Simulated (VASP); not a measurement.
# AlFe (Pm-3m) in VASP: relaxation of the atoms with PBEsol

Aim: the relaxation of the atoms of AlFe with PBEsol.

All numbers are computed with VASP 6.6.1; they aren't measurements. Logs are shortened: lines on timing, memory, paths and dates and some standing lists are left out, and cuts for length are marked.

### 1 The cell of the first run

It takes space group Pm-3m (No. 221, cubic). The conventional cell has a = 2.929 Å, b = 2.929 Å, c = 2.929 Å, α = 90.00°, β = 90.00°, γ = 90.00°. Within 3.3 Å of Al (site symmetry m-3m) lie 8 Fe at 2.54 Å and 6 Al at 2.93 Å. Within 3.3 Å of Fe (site symmetry m-3m) lie 8 Al at 2.54 Å and 6 Fe at 2.93 Å.

### 2 Relaxation of the atoms, PBEsol, collinear spin, ferromagnetic start

Contents of INCAR:

```
PREC     = Accurate       # precision mode
ENCUT    = 520            # plane-wave cutoff, eV
EDIFF    = 1E-7           # SCF threshold, eV
ISMEAR   = -1             # smearing method
SIGMA    = 0.05           # smearing width, eV
LREAL    = False          # projectors in reciprocal space
LASPH    = True           # aspherical terms in the spheres
NELM     = 200            # most SCF steps
ALGO     = Normal         # electronic algorithm
ISIF     = 2              # what is computed and relaxed
LWAVE    = False          # write WAVECAR
LCHARG   = False          # write CHGCAR
ISPIN    = 2              # spin polarisation
MAGMOM   = 0 2.5          # initial moments
LORBIT   = 11             # projections on sites
LMAXMIX  = 4              # l up to which the mixer works
GGA      = PS             # functional
IBRION   = 2              # ionic algorithm
NSW      = 80             # ionic steps
EDIFFG   = -0.015         # ionic threshold
GGA_COMPAT= False        
NELMIN   = 4
```

Contents of KPOINTS:

```
Automatic mesh
0
Gamma
  11 11 11
```

Contents of POSCAR:

```
AlFe
1.0
    2.9292720848      0.0000000000      0.0000000000
    0.0000000000      2.9292720848      0.0000000000
    0.0000000000      0.0000000000      2.9292720848
Al Fe
1 1
Direct
    0.0000000000      0.0000000000      0.0000000000
    0.5000000000      0.5000000000      0.5000000000
```

Potentials or basis: VASP PAW PBE potentials, release 64 (Al, Fe).

Run with:

```bash
$ cat potpaw_PBE.64/Al/POTCAR potpaw_PBE.64/Fe/POTCAR > POTCAR
$ mpirun -np 1 vasp_std > vasp.out
```

OUTCAR:

```text
PREC = Accurate
   ENCUT = 520
   EDIFF = 1E-7
   ISMEAR = -1
   LREAL = False
   LASPH = True
   NELM = 200
   ISIF = 2
   ISPIN = 2
   LORBIT = 11
   GGA = PS
   IBRION = 2
   NSW = 80
   EDIFFG = -0.015
   NELMIN = 4

 ion  position               nearest neighbor table
   1  0.000  0.000  0.000-   2 2.54   2 2.54   2 2.54   2 2.54   2 2.54   2 2.54   2 2.54   2 2.54

   2  0.500  0.500  0.500-   1 2.54   1 2.54   1 2.54   1 2.54   1 2.54   1 2.54   1 2.54   1 2.54

  LATTYP: Found a simple cubic cell.
 ALAT       =     2.9292720848

  Lattice vectors:

 A1 = (   2.9292720848,   0.0000000000,   0.0000000000)
 A2 = (   0.0000000000,   2.9292720848,   0.0000000000)
 A3 = (   0.0000000000,   0.0000000000,   2.9292720848)

Analysis of symmetry for initial positions (statically):
=====================================================================
 Subroutine PRICEL returns:
 Original cell was already a primitive cell.

 Routine SETGRP: Setting up the symmetry group for a
 simple cubic supercell.

 Subroutine GETGRP returns: Found 48 space group operations
 (whereof 48 operations were pure point group operations)
 out of a pool of 48 trial point group operations.

The static configuration has the point symmetry O_h .

Analysis of symmetry for dynamics (positions and initial velocities):
=====================================================================
 Subroutine PRICEL returns:
 Original cell was already a primitive cell.

 Routine SETGRP: Setting up the symmetry group for a
 simple cubic supercell.

 Subroutine GETGRP returns: Found 48 space group operations
 (whereof 48 operations were pure point group operations)
 out of a pool of 48 trial point group operations.

The dynamic configuration has the point symmetry O_h .

Analysis of structural, dynamic, and magnetic symmetry:
=====================================================================
 Subroutine PRICEL returns:
 Original cell was already a primitive cell.

 Routine SETGRP: Setting up the symmetry group for a
 simple cubic supercell.

 Subroutine GETGRP returns: Found 48 space group operations
 (whereof 48 operations were pure point group operations)
 out of a pool of 48 trial point group operations.

The overall configuration has the point symmetry O_h .

 Subroutine INISYM returns: Found 48 space group operations
 (whereof 48 operations are pure point group operations),
 and found     1 'primitive' translations

----------------------------------------------------------------------------------------
[... 138 lines left out ...]
  free energy    TOTEN  =       -13.64438686 eV

  energy without entropy =      -13.62436174  energy(sigma->0) =      -13.63437430

 E-fermi :   7.3561     XC(G=0): -11.9894

 val. band max:        7.3546618141   @ k =   0.2727   0.2727   0.0000
 cond. band min:       7.3753049163   @ k =   0.4545   0.2727   0.0000
 fundamental gap:      0.0206431021
 Fermi energy:         7.3561350676

 spin component 1

 k-point     1 :       0.0000    0.0000    0.0000
  band No.  band energies     occupation
      1      -2.7650      1.00000
      2       4.9532      1.00000
      3       4.9532      1.00000
      4       6.9458      0.99973
      5       6.9458      0.99973
      6       6.9458      0.99973
      7      13.3480      0.00000
      8      13.3480      0.00000
      9      13.3480      0.00000
     10      16.3530      0.00000
[... 287 lines left out ...]
 k-point    24 :       0.2727    0.0909    0.0909
  band No.  band energies     occupation
      1      -1.1731      1.00000
      2       4.4894      1.00000
      3       5.2734      1.00000
      4       6.3050      1.00000
      5       6.3479      1.00000
      6       6.8568      0.99995
      7       9.2040      0.00000
      8      13.4953      0.00000
      9      14.1719      0.00000
     10      17.9578      0.00000

 [... further k-points ...]

 spin component 2

 k-point     1 :       0.0000    0.0000    0.0000
  band No.  band energies     occupation
      1      -2.7536      1.00000
      2       5.3690      1.00000
      3       5.3690      1.00000
      4       7.7682      0.00026
      5       7.7682      0.00026
      6       7.7682      0.00026
      7      13.3751      0.00000
      8      13.3751      0.00000
      9      13.3751      0.00000
     10      16.4499      0.00000
[... 287 lines left out ...]
 k-point    24 :       0.2727    0.0909    0.0909
  band No.  band energies     occupation
      1      -1.1618      1.00000
      2       4.7259      1.00000
      3       5.7121      1.00000
      4       7.0282      0.99858
      5       7.0605      0.99730
      6       7.6634      0.00214
      7       9.5571      0.00000
      8      13.6328      0.00000
      9      14.2866      0.00000
     10      17.9395      0.00000

 [... further k-points ...]

------------------------ aborting loop because EDIFF is reached ----------------------------------------

  FORCE on cell =-STRESS in cart. coord.  units (eV):
  Direction    XX          YY          ZZ          XY          YZ          ZX
  --------------------------------------------------------------------------------------
  -------------------------------------------------------------------------------------
  Total       -2.1332970     -2.1332970     -2.1332970      0.0000000     -0.0000000      0.0000000
  in kB     -135.9824226   -135.9824226   -135.9824226      0.0000000     -0.0000000      0.0000000
  external PRESSURE =    -135.9824226 kB  Pullay stress =       0.0000000 kB

 VOLUME and BASIS-vectors are now :
 -----------------------------------------------------------------------------
  energy-cutoff  :      520.00
  volume of cell :       25.14
      direct lattice vectors                 reciprocal lattice vectors
     2.929272085  0.000000000  0.000000000     0.341381740  0.000000000  0.000000000
     0.000000000  2.929272085  0.000000000     0.000000000  0.341381740  0.000000000
     0.000000000  0.000000000  2.929272085     0.000000000  0.000000000  0.341381740

 POSITION                                       TOTAL-FORCE (eV/Angst)
 -----------------------------------------------------------------------------------
      0.00000      0.00000      0.00000         0.000000      0.000000      0.000000
      1.46464      1.46464      1.46464         0.000000      0.000000      0.000000
 -----------------------------------------------------------------------------------
    total drift:                                0.000000     -0.000000     -0.000000

  FREE ENERGIE OF THE ION-ELECTRON SYSTEM (eV)
  ---------------------------------------------------
  free  energy   TOTEN  =       -13.6443868619 eV

  energy  without entropy=      -13.6243617397  energy(sigma->0) =      -13.63437430

 reached required accuracy - stopping structural energy minimisation

 total charge

# of ion       s       p       d       tot
------------------------------------------
    1        0.392   0.411   0.000   0.803
    2        0.413   0.462   6.442   7.317
--------------------------------------------------
tot          0.805   0.873   6.442   8.120

 magnetization (x)

# of ion       s       p       d       tot
------------------------------------------
    1       -0.008  -0.016   0.000  -0.025
    2       -0.001   0.006   0.755   0.760
--------------------------------------------------
tot         -0.009  -0.010   0.755   0.736
```

OSZICAR:

```text
N       E                     dE             d eps       ncg     rms          rms(c)
DAV:   1     0.301645606040E+02    0.30165E+02   -0.45412E+03  2248   0.104E+03
DAV:   2    -0.141856625433E+02   -0.44350E+02   -0.41879E+02  2244   0.173E+02
DAV:   3    -0.154401867582E+02   -0.12545E+01   -0.12190E+01  2716   0.374E+01
DAV:   4    -0.154638374906E+02   -0.23651E-01   -0.23607E-01  2730   0.464E+00
DAV:   5    -0.154644983478E+02   -0.66086E-03   -0.66082E-03  2720   0.776E-01    0.151E+01
DAV:   6    -0.180503560608E+02   -0.25859E+01   -0.75857E+01  2652   0.125E+02    0.203E+01
DAV:   7    -0.136932227761E+02    0.43571E+01   -0.39879E+01  2570   0.802E+01    0.286E+00
DAV:   8    -0.136644855471E+02    0.28737E-01   -0.25845E-01  2558   0.539E+00    0.168E+00
DAV:   9    -0.136471724501E+02    0.17313E-01   -0.47168E-02  2754   0.300E+00    0.873E-01
DAV:  10    -0.136445785696E+02    0.25939E-02   -0.14845E-03  2424   0.390E-01    0.248E-01
DAV:  11    -0.136443994023E+02    0.17917E-03   -0.25038E-04  2704   0.189E-01    0.118E-01
DAV:  12    -0.136444011562E+02   -0.17539E-05   -0.29782E-05  2558   0.676E-02    0.377E-02
DAV:  13    -0.136443881405E+02    0.13016E-04   -0.71349E-06  2432   0.372E-02    0.139E-02
DAV:  14    -0.136443869488E+02    0.11917E-05   -0.29197E-07  2278   0.693E-03    0.317E-03
DAV:  15    -0.136443868619E+02    0.86872E-07   -0.84486E-08  1132   0.312E-03
   1 F= -.13644387E+02 E0= -.13634374E+02  d E =-.136444E+02  mag=     0.7158
```

CONTCAR:

```text
AlFe
   1.00000000000000
     2.9292720848000000    0.0000000000000000    0.0000000000000000
     0.0000000000000000    2.9292720848000000    0.0000000000000000
     0.0000000000000000    0.0000000000000000    2.9292720848000000
  Al              Fe
     1     1
Direct
     0.0000000000000000    0.0000000000000000    0.0000000000000000
     0.5000000000000000    0.5000000000000000    0.5000000000000000

  0.00000000E+00  0.00000000E+00  0.00000000E+00
  0.00000000E+00  0.00000000E+00  0.00000000E+00
```

Wall time 29 s (1 thread of Intel Xeon 8481C, shared host); peak memory 0.16 GiB.

Results:

```yaml
Free_energy: -13.6444 eV
Pressure_after_relaxing: -13.6 GPa
Net_moment: 0.72 μB per cell
Site_moments: Al -0.03; Fe +0.76 μB
Valence_electrons_inside_the_program's_atomic_spheres: Al 0.80; Fe 7.32
```

Final structure:
```xyz
2
Lattice="2.9293 0.0000 0.0000 0.0000 2.9293 0.0000 0.0000 0.0000 2.9293" Properties=species:S:1:pos:R:3 pbc="T T T"
Al    0.0000    0.0000    0.0000
Fe    1.4646    1.4646    1.4646
```

Levels at points of the mesh, in eV from the Fermi level:
Spin up:
| k point | band 4 | band 5 | band 6 | band 7 | band 8 | band 9 |
| --- | --- | --- | --- | --- | --- | --- |
| (0.00, 0.00, 0.00) | -0.41 | -0.41 | -0.41 | 5.99 | 5.99 | 5.99 |
Spin down:
```tsv
k point	band 3	band 4	band 5	band 6	band 7	band 8
(0.00, 0.00, 0.00)	-1.99	0.41	0.41	0.41	6.02	6.02
```

Caveat: the relaxation stopped at its first step, so nothing moved; the PAW data sets were made with another functional, which shifts forces and pressure a little.
